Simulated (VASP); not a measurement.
Input of a VASP 6.6.1 run:

Contents of INCAR:

```
  PREC = Accurate
  ENCUT = 500
  EDIFF = 1E-7
  ISMEAR = -1
  SIGMA = 0.1
  LREAL = F
  LASPH = T
  NELM = 120
  ALGO = Normal
  ISIF = 8
  LWAVE = F
  LCHARG = F
  GGA = PS
  IBRION = 2
  NSW = 80
  EDIFFG = -0.01
  GGA_COMPAT = F
  NELMIN = 4
```

Contents of KPOINTS:

```
Automatic mesh
0
Gamma
  9 9 9
```

File POSCAR:

```
Ag
1.0
    2.8888850000      0.0000000000      0.0000000000
    1.4444425000      2.5018477986      0.0000000000
    1.4444425000      0.8339492662      2.3587647252
Ag
1
Direct
    0.0000000000      0.0000000000      0.0000000000
```

Potentials or basis: VASP PAW PBE potentials, release 64 (Ag).

Run with:

```sh
$ cat potpaw_PBE.64/Ag/POTCAR > POTCAR
$ mpirun -np 1 vasp_std > vasp.out
```

(1) What does it give for the relaxed cell?

(2) Estimate the relaxed volume.

Results:

(1) a = 2.864 Å, b = 2.864 Å, c = 2.864 Å, α = 60.00°, β = 60.00°, γ = 60.00°.

(2) 16.60 Å³/atom.

Caveat: the PAW data sets were made with another functional, which shifts forces and pressure a little.

The PBEsol cell relaxation behind this took 12 s of wall time on one MPI rank of AMD EPYC 7R13 (Zen 3). The host was shared, so the time is rough.
